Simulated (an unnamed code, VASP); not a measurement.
## Two plane-wave programs on Al3GaIr

```
Al Ga Ir
1.0
     4.16122    0.00000    0.00000
    -2.08061    3.60372    0.00000
     0.00000    0.00000    6.56642
Al Ga Ir
3 1 1
Direct
  0.00000 0.00000 0.00449
  0.33333 0.66667 0.36494
  0.66667 0.33333 0.62586
  0.66667 0.33333 0.22507
  0.33333 0.66667 0.77965
```

Change from the starting cell: species swapped into the Mg3BiSb type (P3m1, No. 156).

Alike in both runs: task relaxation of cell and atoms; functional PBE; k mesh 6 × 6 × 4; occupations gaussian, width 0.1 eV; no spin polarisation.

|  | VASP | unnamed code |
| --- | --- | --- |
| version | VASP 6.6.1 | unnamed code |
| potentials or method | VASP PAW PBE potentials, release 64 (Al, Ga_d, Ir), cutoff 600 eV | scalar-relativistic, plane waves, PAW |
| valence electrons in the cell | 31 | 39 |

|  | VASP | unnamed code | unnamed code less VASP |
| --- | --- | --- | --- |
| gap on the k mesh at the Fermi level, each at its own relaxed structure (eV) | none | none | - |
| relaxed volume (Å³/atom) | 16.69 | 16.73 | +0.041 |
| relaxed cell length with the largest relative difference (Å) | 4.326 | 4.336 | +0.0102 |

A gap of «none» marks a metal or a gap that the smearing closes. VASP's potentials hold 31 valence electrons a cell and the unnamed code's 39, so a difference there can come from the potentials and not from the codes.

Neither program's run includes spin-orbit coupling. Noted on VASP's run: the volume moved by over 15 %.

How long it took:

- unnamed code: 34 s of wall time on 1 thread of an Intel Xeon 6975P-C (Granite Rapids), started by `dft run input.yaml --threads 1 --pin off --max-ram 2560MiB --backend cpu --events-out ev --progress --plain --runs-dir out`.

Each run was timed once on a shared host, so it is rough. The unnamed code's time covers its whole relaxation, of 10 steps. The unnamed code was a development build.
